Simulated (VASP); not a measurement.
A run of VASP 6.6.1 is set up as follows.

The input INCAR:

```
SYSTEM = Cr
PREC = Accurate
ENCUT = 520
EDIFF = 1E-7
ISMEAR = 1
SIGMA = 0.01
LREAL = .FALSE.
LASPH = .TRUE.
NELM = 100
ALGO = Normal
ISIF = 2
LWAVE = .FALSE.
LCHARG = .TRUE.
GGA = PE
LELF = .TRUE.
LVHAR = .TRUE.
NBANDS = 12
```

File KPOINTS:

```
Automatic mesh
0
G
  15 15 15
  0 0 0
```

POSCAR

```
Cr
1.0
   -1.4243177237      1.4243177237      1.4243177237
    1.4243177237     -1.4243177237      1.4243177237
    1.4243177237      1.4243177237     -1.4243177237
Cr
1
Direct
    0.0000000000      0.0000000000      0.0000000000
```

Potentials or basis: VASP PAW PBE potentials, release 64 (Cr_pv).

Run with:

```console
$ cat potpaw_PBE.64/Cr_pv/POTCAR > POTCAR
$ mpirun -np 1 vasp_std > vasp.out
```

(1) What does it give for the pressure?

(2) Estimate the band gap on the k mesh.

## Answers

(1) -0.9 GPa.

(2) zero (band 6 reaches 13.30 eV, above the bottom of band 7 at 10.07 eV).

Caveat: the run has no spin polarisation.

Run time: the PBE single point behind this needed 11 s (wall time) on one MPI rank of Intel Xeon 6975P-C. The host was shared with other jobs, which can slow a run.
